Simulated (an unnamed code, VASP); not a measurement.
## Mo3Se4: VASP beside the unnamed code

```
CELL_PARAMETERS angstrom
4.77250 2.75540 3.73667
-4.77250 2.75540 3.73667
0.00000 -5.51081 3.73667
ATOMIC_POSITIONS crystal
Mo 0.22300 0.41290 0.54610
Mo 0.54610 0.22300 0.41290
Mo 0.41290 0.54610 0.22300
Mo 0.77700 0.58710 0.45390
Mo 0.45390 0.77700 0.58710
Mo 0.58710 0.45390 0.77700
Se 0.37920 0.12740 0.74470
Se 0.74470 0.37920 0.12740
Se 0.12740 0.74470 0.37920
Se 0.62080 0.87260 0.25530
Se 0.25530 0.62080 0.87260
Se 0.87260 0.25530 0.62080
Se 0.21370 0.21370 0.21370
Se 0.78630 0.78630 0.78630
```

Alike in both runs: task relaxation of cell and atoms; functional LDA; k mesh 4 × 4 × 4; occupations fermi-dirac, width 0.1 eV; no spin polarisation.

```csv
,VASP,unnamed code
version,VASP 6.6.1,unnamed code
potentials or method,"VASP PAW LDA potentials, release 64 (Mo_sv, Se)",PAW plane waves
plane-wave cutoff (eV),600,420
valence electrons in the cell,132,212
```

The unnamed code gave:

| Property | Result |
| --- | --- |
| gap on the k mesh at the Fermi level, each at its own relaxed structure (eV) | none |
| relaxed volume (Å³/atom) | 20.15 |
| relaxed length of the cell vector where the two differ most in proportion (Å) | 6.561 |

Task: What did VASP give for the same quantities?

Result: gap on the k mesh at the Fermi level, each at its own relaxed structure (eV): none; relaxed volume (Å³/atom): 20.22; relaxed length of the cell vector where the two differ most in proportion (Å): 6.568.

The unnamed code warns that its potentials were made for another functional, while VASP's fit it. LDA's correlation is that of Perdew and Zunger in VASP and of Perdew and Wang (1992) in the unnamed code. A gap of «none» marks a metal or a gap that the smearing closes. VASP's potentials hold 132 valence electrons a cell and the unnamed code's 212, so a difference there can come from the potentials and not from the codes.

Cost of the runs:

- unnamed code: 23 s of wall time on 4 threads of an AMD EPYC 9R45 (Zen 5), started by `dft run input.yaml --threads 4 --pin off --max-ram 10240MiB --backend cpu --events-out ev --progress --plain --runs-dir out`.

Each time is that of a single run on a shared host, so it is rough. The unnamed code's time covers its whole relaxation, of 8 steps. The unnamed code was a development build. These times show the scale of the cost.
